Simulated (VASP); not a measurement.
# Al15Zn8O32 (a cell with a defect) in VASP: single point with PBEsol

Aim: the single point of Al15Zn8O32 (a cell with a defect) with PBEsol.

Program: VASP 6.6.1. These are calculated values, not measurements. Logs are shortened: lines on timing, memory, paths and dates and some standing lists are left out, and cuts for length are marked.

## 1. The cell of the first run

The cell holds a defect, 55 atoms: a = 8.091 Å, b = 8.091 Å, c = 8.091 Å, α = 90.00°, β = 90.00°, γ = 90.00°.

## 2. Single point, PBEsol

INCAR reads:

```
SYSTEM = Al15Zn8O32
PREC = Accurate ; ENCUT = 520
EDIFF = 1E-6 ; ISMEAR = -1
SIGMA = 0.05 ; LREAL = Auto
LASPH = .True. ; NELM = 120
ALGO = Normal ; ISIF = 2
LWAVE = .False. ; LCHARG = .True.
GGA = PS ; LELF = .True.
LVHAR = .True. ; NELECT = 336.0
ISYM = 0 ; NBANDS = 200
GGA_COMPAT = .False.
```

KPOINTS reads:

```
Automatic mesh
0
Gamma
  1 1 1
  0.25 0.25 0.25
```

POSCAR reads:

```
Al15Zn8O32
1.0
    8.0908070000      0.0000000000      0.0000000000
    0.0000000000      8.0908070000      0.0000000000
    0.0000000000      0.0000000000      8.0908070000
Zn Al O
8 15 32
Direct
    0.8760990000      0.3783210000      0.3781550000
    0.3788080000      0.8756060000      0.3781600000
    0.3788030000      0.3783280000      0.8754370000
    0.1254020000      0.1249210000      0.1247520000
    0.8757910000      0.8753070000      0.8751400000
    0.6223930000      0.6219100000      0.1244570000
    0.6223850000      0.1246220000      0.6217380000
    0.1251090000      0.6219020000      0.6217380000
    0.5005970000      0.0001150000      0.9999480000
    0.7494730000      0.2512390000      0.9999430000
    0.7494760000      0.0001150000      0.2510710000
    0.0005960000      0.5001170000      0.9999460000
    0.2517200000      0.7489920000      0.9999480000
    0.0005990000      0.0001120000      0.4999500000
    0.2566610000      0.2561710000      0.5001740000
    0.2566630000      0.5003400000      0.2560070000
    0.5008260000      0.2561770000      0.2560050000
    0.7445380000      0.7440510000      0.4997210000
    0.2517210000      0.0001140000      0.7488250000
    0.7445360000      0.4998880000      0.7438800000
    0.0006020000      0.7489920000      0.2510720000
    0.0006000000      0.2512370000      0.7488260000
    0.5003690000      0.7440560000      0.7438880000
    0.5159660000      0.0119040000      0.2315350000
    0.7391010000      0.2358930000      0.2357230000
    0.5159650000      0.2317010000      0.0117320000
    0.7392990000      0.0144570000      0.0142880000
    0.0123850000      0.5154840000      0.2315330000
    0.2363760000      0.7386170000      0.2357240000
    0.0149410000      0.7388190000      0.0142910000
    0.2321830000      0.5154830000      0.0117370000
    0.0149410000      0.0144550000      0.7386500000
    0.2363750000      0.2358900000      0.7384490000
    0.0123860000      0.2316970000      0.5153150000
    0.2321860000      0.0119050000      0.5153170000
    0.2612110000      0.2607250000      0.2605570000
    0.4791550000      0.4786690000      0.2357870000
    0.4791550000      0.2359640000      0.4785000000
    0.2364390000      0.4786620000      0.4784990000
    0.5220410000      0.5215610000      0.7640970000
    0.7399870000      0.7395010000      0.7393330000
    0.5220420000      0.7642600000      0.5213910000
    0.7647590000      0.5215600000      0.5213880000
    0.7648230000      0.7643380000      0.2614460000
    0.9862580000      0.9857740000      0.2612470000
    0.9888140000      0.7685280000      0.4845800000
    0.7690120000      0.9883220000      0.4845810000
    0.7648200000      0.2616110000      0.7641680000
    0.9888100000      0.4847460000      0.7683590000
    0.9862550000      0.2614140000      0.9856040000
    0.7690090000      0.4847490000      0.9881540000
    0.2620970000      0.7643370000      0.7641710000
    0.4852290000      0.9883220000      0.7683590000
    0.4852300000      0.7685290000      0.9881570000
    0.2618970000      0.9857730000      0.9856060000
```

Potentials or basis: VASP PAW PBE potentials, release 64 (Zn, Al, O).

Run with:

```console
$ cat potpaw_PBE.64/Zn/POTCAR potpaw_PBE.64/Al/POTCAR potpaw_PBE.64/O/POTCAR > POTCAR
$ mpirun -np 1 vasp_std > vasp.out
```

OUTCAR:

```text
SYSTEM = Al15Zn8O32
   PREC = Accurate
   ENCUT = 520
   EDIFF = 1E-6
   ISMEAR = -1
   LREAL = Auto
   LASPH = .True.
   NELM = 120
   ISIF = 2
   GGA = PS
   NELECT = 336.0
   ISYM = 0

 ion  position               nearest neighbor table
   1  0.876  0.378  0.378-  43 1.87  28 1.96  34 1.96  25 1.97
   2  0.379  0.876  0.378-  42 1.87  35 1.96  24 1.96  29 1.97
   3  0.379  0.378  0.875-  40 1.87  31 1.96  26 1.96  33 1.97
   4  0.125  0.125  0.125-  36 1.90  45 1.94  50 1.94  55 1.94
   5  0.876  0.875  0.875-  41 1.90  32 1.94  30 1.94  27 1.94
   6  0.622  0.622  0.124-  37 1.87  51 1.96  54 1.96  44 1.97
   7  0.622  0.125  0.622-  38 1.87  53 1.96  47 1.96  48 1.97
   8  0.125  0.622  0.622-  39 1.87  49 1.96  46 1.96  52 1.97
   9  0.501  0.000  1.000-  26 1.88  54 1.88  24 1.88  53 1.88  55 1.94  27 1.94  19 2.86  13 2.86
                            10 2.86  11 2.86  23 2.93  17 2.93
  10  0.749  0.251  1.000-  26 1.90  51 1.90  48 1.91  25 1.91  50 1.92  27 1.92   9 2.86  12 2.86
                            22 2.87  11 2.87  17 2.89  20 2.89
  11  0.749  0.000  0.251-  24 1.90  47 1.90  44 1.91  25 1.91  45 1.92  27 1.92   9 2.86  14 2.86
                            21 2.87  10 2.87  17 2.89  18 2.89
  12  0.001  0.500  1.000-  28 1.88  31 1.88  49 1.88  51 1.88  30 1.94  50 1.94  13 2.86  22 2.86
                            10 2.86  21 2.86  20 2.93  16 2.93
  13  0.252  0.749  1.000-  31 1.90  54 1.90  29 1.91  52 1.91  30 1.92  55 1.92  12 2.86   9 2.86
[... 39 lines left out ...]
  42  0.522  0.764  0.521-  18 1.82  23 1.82   2 1.87
  43  0.765  0.522  0.521-  18 1.82  20 1.82   1 1.87
  44  0.765  0.764  0.261-  11 1.91  21 1.91  18 1.94   6 1.97
  45  0.986  0.986  0.261-  11 1.92  21 1.92   4 1.94  14 1.94
  46  0.989  0.769  0.485-  14 1.88  21 1.90   8 1.96  18 1.99
  47  0.769  0.988  0.485-  14 1.88  11 1.90   7 1.96  18 1.99
  48  0.765  0.262  0.764-  10 1.91  22 1.91  20 1.94   7 1.97
  49  0.989  0.485  0.768-  12 1.88  22 1.90   8 1.96  20 1.99
  50  0.986  0.261  0.986-  22 1.92  10 1.92   4 1.94  12 1.94
  51  0.769  0.485  0.988-  12 1.88  10 1.90   6 1.96  20 1.99
  52  0.262  0.764  0.764-  13 1.91  19 1.91  23 1.94   8 1.97
  53  0.485  0.988  0.768-   9 1.88  19 1.90   7 1.96  23 1.99
  54  0.485  0.769  0.988-   9 1.88  13 1.90   6 1.96  23 1.99
  55  0.262  0.986  0.986-  19 1.92  13 1.92   4 1.94   9 1.94

IMPORTANT INFORMATION: All symmetrisations will be switched off!
NOSYMM: (Re-)initialisation of all symmetry stuff for point group C_1.

----------------------------------------------------------------------------------------

                                     Primitive cell

  volume of cell :     529.6336

  direct lattice vectors                    reciprocal lattice vectors
     8.090807000  0.000000000  0.000000000     0.123597065  0.000000000  0.000000000
     0.000000000  8.090807000  0.000000000     0.000000000  0.123597065  0.000000000
     0.000000000  0.000000000  8.090807000     0.000000000  0.000000000  0.123597065

  length of vectors
     8.090807000  8.090807000  8.090807000     0.123597065  0.123597065  0.123597065

  position of ions in fractional coordinates (direct lattice)
     0.876099000  0.378321000  0.378155000
     0.378808000  0.875606000  0.378160000
     0.378803000  0.378328000  0.875437000
     0.125402000  0.124921000  0.124752000
     0.875791000  0.875307000  0.875140000
     0.622393000  0.621910000  0.124457000
[... 47 lines left out ...]
     0.485230000  0.768529000  0.988157000
     0.261897000  0.985773000  0.985606000

  ion indices of the primitive-cell ions
   primitive index   ion index
                 1           1
                 2           2
                 3           3
                 4           4
                 5           5
                 6           6
[... 47 lines left out ...]
                54          54
                55          55

----------------------------------------------------------------------------------------

 KPOINTS: Automatic mesh

Automatic generation of k-mesh.
 Grid dimensions read from file:
 generate k-points for:    1    1    1

 Generating k-lattice:

  Cartesian coordinates                     Fractional coordinates (reciprocal lattice)
     0.123597065  0.000000000  0.000000000     1.000000000  0.000000000  0.000000000
     0.000000000  0.123597065  0.000000000     0.000000000  1.000000000  0.000000000
     0.000000000  0.000000000  0.123597065     0.000000000  0.000000000  1.000000000

  Length of vectors
     0.123597065  0.123597065  0.123597065

  Shift w.r.t. Gamma in fractional coordinates (k-lattice)
     0.250000000  0.250000000  0.250000000

 Subroutine IBZKPT returns following result:
 ===========================================

 Found      4 irreducible k-points:

 Following reciprocal coordinates:
            Coordinates               Weight
  0.250000  0.250000  0.250000      2.000000
 -0.250000  0.250000  0.250000      2.000000
 -0.250000 -0.250000  0.250000      2.000000
  0.250000 -0.250000  0.250000      2.000000
   k-points           NKPTS =      4   k-points in BZ     NKDIM =      4   number of bands    NBANDS=    200
   number of dos      NEDOS =    301   number of ions     NIONS =     55
   total plane-waves  NPLWV = 216000
   dimension x,y,z NGX =    60 NGY =   60 NGZ =   60
   dimension x,y,z NGXF=   120 NGYF=  120 NGZF=  120
   ions per type =               8  15  32
   NGX,Y,Z   is equivalent  to a cutoff of  12.33, 12.33, 12.33 a.u.
   NGXF,Y,Z  is equivalent  to a cutoff of  24.66, 24.66, 24.66 a.u.
 SYSTEM =  Al15Zn8O32
   PREC   = accura    normal or accurate (medium, high low for compatibility)
   ISTART =      0    job   : 0-new  1-cont  2-samecut
   ICHARG =      2    charge: 1-file 2-atom 10-const
   ISPIN  =      1    spin polarized calculation?
   LNONCOLLINEAR =      F non collinear calculations
   LSORBIT =      F    spin-orbit coupling
   LASPH  =      T    aspherical Exc in radial PAW
   ENCUT  =  520.0 eV  38.22 Ry    6.18 a.u.  15.04 15.04 15.04*2*pi/ulx,y,z
   NELM   =    120;   NELMIN=  2; NELMDL= -5     # of ELM steps
   EDIFF  = 0.1E-05   stopping-criterion for ELM
   LREAL  =      T    real-space projection
   EDIFFG = 0.1E-04   stopping-criterion for IOM
   NSW    =      0    number of steps for IOM
   IBRION =     -1    ionic relax: 0-MD 1-quasi-New 2-CG
   NFREE  =      0    steps in history (QN), initial steepest desc. (CG)
   ISIF   =      2    stress and relaxation
   ISYM   =      0    0-nonsym 1-usesym 2-fastsym
   POTIM  = 0.5000    time-step for ionic-motion
   TEBEG  =    0.0;   TEEND  =   0.0 temperature during run
   PSTRESS=    0.0 pullay stress
   NELECT =     336.0000    total number of electrons
   NUPDOWN=      -1.0000    fix difference up-down
   EMIN   =  10.00;   EMAX   =-10.00  energy-range for DOS
   EFERMI =   0.00;   METHOD = LEGACY
   ISMEAR =    -1;   SIGMA  =   0.05  broadening in eV -4-tet -1-fermi 0-gaus
   EFERMI_NEDOS =   21; number of points for ismear=-14 and -15
   IALGO  =     38    algorithm
   IMIX   =      4    mixing-type and parameters
     AMIX     =   0.40;   BMIX     =  1.00
     AMIX_MAG =   1.60;   BMIX_MAG =  1.00
  volume/ion in A,a.u.               =       9.63        64.98
  Fermi-wavevector in a.u.,A,eV,Ry     =   1.406682  2.658244 26.922605  1.978756
  Thomas-Fermi vector in A             =   2.529018
   LORBIT       =      0    0 simple, 1 ext, 2 COOP (PROOUT), +10 PAW based schemes
   GGA     = PS    functional components
   LHFCALC =     F    Hartree Fock is set to
   AEXX    =    0.0000 exact exchange contribution
   IVDW    =     0    specifies the selected vdW correction
   LEPSILON=     F    determine dielectric tensor
   LRPA    =     F    only Hartree local field effects (RPA)
 non-spin polarized calculation
  energy-cutoff  :      520.00
  volume of cell :      529.63
 maximum number of plane-waves:     14300
   NGX = 31   NGY = 31   NGZ = 31

 number of electron     336.0000126 magnetization

 Free energy of the ion-electron system (eV)
  ---------------------------------------------------
  ext. energy  EPLUGINS =         0.00000000
  ---------------------------------------------------
  free energy    TOTEN  =      -366.98754659 eV

  energy without entropy =     -366.98754659  energy(sigma->0) =     -366.98754659

 E-fermi :   5.6878     XC(G=0): -11.6184

 val. band max:        4.4645483544   @ k =   0.2500  -0.2500   0.2500
 cond. band min:       8.8082306334   @ k =  -0.2500   0.2500   0.2500
 fundamental gap:      4.3436822790
 Fermi energy:         5.6877816550

 k-point     1 :       0.2500    0.2500    0.2500
  band No.  band energies     occupation
      1     -15.1414      2.00000
      2     -14.8504      2.00000
      3     -14.8504      2.00000
      4     -14.2992      2.00000
      5     -14.2992      2.00000
      6     -14.2881      2.00000
[... 172 lines left out ...]
    179      11.9656      0.00000
    180      12.3176      0.00000

 k-point     2 :      -0.2500    0.2500    0.2500
  band No.  band energies     occupation
      1     -15.1557      2.00000
      2     -14.8509      2.00000
      3     -14.7509      2.00000
      4     -14.5675      2.00000
      5     -14.2982      2.00000
      6     -14.1264      2.00000
[... 172 lines left out ...]
    179      12.0801      0.00000
    180      12.1001      0.00000

 k-point     3 :      -0.2500   -0.2500    0.2500
  band No.  band energies     occupation
      1     -15.1557      2.00000
      2     -14.8509      2.00000
      3     -14.7509      2.00000
      4     -14.5676      2.00000
      5     -14.2982      2.00000
      6     -14.1264      2.00000
[... 172 lines left out ...]
    179      12.0801      0.00000
    180      12.1001      0.00000

 k-point     4 :       0.2500   -0.2500    0.2500
  band No.  band energies     occupation
      1     -15.1557      2.00000
      2     -14.8509      2.00000
      3     -14.7509      2.00000
      4     -14.5675      2.00000
      5     -14.2982      2.00000
      6     -14.1264      2.00000
[... 172 lines left out ...]
    179      12.0801      0.00000
    180      12.1002      0.00000
 [bands above 180 left out]

------------------------ aborting loop because EDIFF is reached ----------------------------------------

  FORCE on cell =-STRESS in cart. coord.  units (eV):
  Direction    XX          YY          ZZ          XY          YZ          ZX
  --------------------------------------------------------------------------------------
  -------------------------------------------------------------------------------------
  Total       35.3584808     35.3347428     35.3335707     -0.3525418     -0.3572634     -0.3577509
  in kB      106.9617882    106.8899792    106.8864336     -1.0664627     -1.0807460     -1.0822207
  external PRESSURE =     106.9127337 kB  Pullay stress =       0.0000000 kB

 VOLUME and BASIS-vectors are now :
 -----------------------------------------------------------------------------
  energy-cutoff  :      520.00
  volume of cell :      529.63
      direct lattice vectors                 reciprocal lattice vectors
     8.090807000  0.000000000  0.000000000     0.123597065  0.000000000  0.000000000
     0.000000000  8.090807000  0.000000000     0.000000000  0.123597065  0.000000000
     0.000000000  0.000000000  8.090807000     0.000000000  0.000000000  0.123597065

 POSITION                                       TOTAL-FORCE (eV/Angst)
 -----------------------------------------------------------------------------------
      7.08835      3.06092      3.05958         0.011821     -0.009827     -0.009319
      3.06486      7.08436      3.05962        -0.009760      0.013086     -0.010049
      3.06482      3.06098      7.08299        -0.009662     -0.010278      0.013605
      1.01460      1.01071      1.00934        -0.011812     -0.010319     -0.009856
      7.08586      7.08194      7.08059         0.009182      0.010433      0.010896
      5.03566      5.03175      1.00696         0.008942      0.009420     -0.013902
[... 47 lines left out ...]
      3.92590      6.21802      7.99499        -0.023458      0.048357     -0.030957
      2.11896      7.97570      7.97435         0.047877     -0.032887     -0.032147
 -----------------------------------------------------------------------------------
    total drift:                                0.040009      0.013671      0.008354

  FREE ENERGIE OF THE ION-ELECTRON SYSTEM (eV)
  ---------------------------------------------------
  free  energy   TOTEN  =      -366.9875465853 eV

  energy  without entropy=     -366.9875465852  energy(sigma->0) =     -366.98754659
```

Run time: 22 min. Hardware: 1 thread of Oxide Virtual Turin-like, shared host; peak memory 0.62 GiB.

Results:

```yaml
Free_energy: -366.9875 eV
Largest_force: 0.066 eV/Å
```

Forces on the atoms (eV/Å):
```
Zn   0.012 -0.010 -0.009
Zn  -0.010  0.013 -0.010
Zn  -0.010 -0.010  0.014
Zn  -0.012 -0.010 -0.010
Zn   0.009  0.010  0.011
Zn   0.009  0.009 -0.014
Zn   0.010 -0.014  0.009
Zn  -0.014  0.010  0.009
Al   0.002  0.000 -0.001
Al  -0.006  0.008  0.000
Al  -0.006  0.000  0.009
Al   0.002  0.000 -0.001
Al   0.007 -0.006 -0.001
Al   0.002  0.000 -0.001
Al  -0.010 -0.010 -0.003
Al  -0.010 -0.004 -0.010
Al  -0.004 -0.013 -0.011
Al   0.009  0.013  0.002
Al   0.007  0.000 -0.006
Al   0.009  0.002  0.013
Al   0.001 -0.007  0.006
Al   0.000  0.007 -0.008
Al   0.000  0.011  0.011
O    0.025  0.031 -0.046
O   -0.018 -0.022 -0.022
O    0.025 -0.045  0.031
O   -0.047  0.031  0.032
O    0.032  0.024 -0.047
O   -0.020 -0.019 -0.021
O    0.030 -0.048  0.030
O   -0.047  0.025  0.031
O    0.029  0.032 -0.048
O   -0.020 -0.020 -0.018
O    0.032 -0.047  0.024
O   -0.047  0.031  0.025
O    0.022  0.021  0.021
O   -0.029 -0.030  0.044
O   -0.029  0.044 -0.030
O    0.047 -0.029 -0.029
O    0.028  0.028 -0.046
O   -0.025 -0.023 -0.023
O    0.028 -0.046  0.028
O   -0.046  0.028  0.027
O    0.019  0.021  0.018
O   -0.031 -0.033  0.048
O   -0.029  0.048 -0.023
O    0.048 -0.030 -0.022
O    0.020  0.019  0.021
O   -0.030 -0.023  0.048
O   -0.032  0.048 -0.032
O    0.048 -0.022 -0.030
O    0.018  0.021  0.022
O   -0.023 -0.031  0.049
O   -0.023  0.048 -0.031
O    0.048 -0.033 -0.032
```

Levels at points of the mesh, in eV from the Fermi level:
| k point | band 166 | band 167 | band 168 | band 169 | band 170 | band 171 |
| --- | --- | --- | --- | --- | --- | --- |
| (0.25, 0.25, 0.25) | -1.35 | -1.25 | -1.25 | 3.17 | 4.48 | 4.57 |

Caveat: the cell carries a net charge on a neutralising background, which shifts energy and pressure; the cell is charged against a uniform background, so pressure and absolute levels hang on convention; the PAW data sets were made with another functional, which shifts forces and pressure a little.
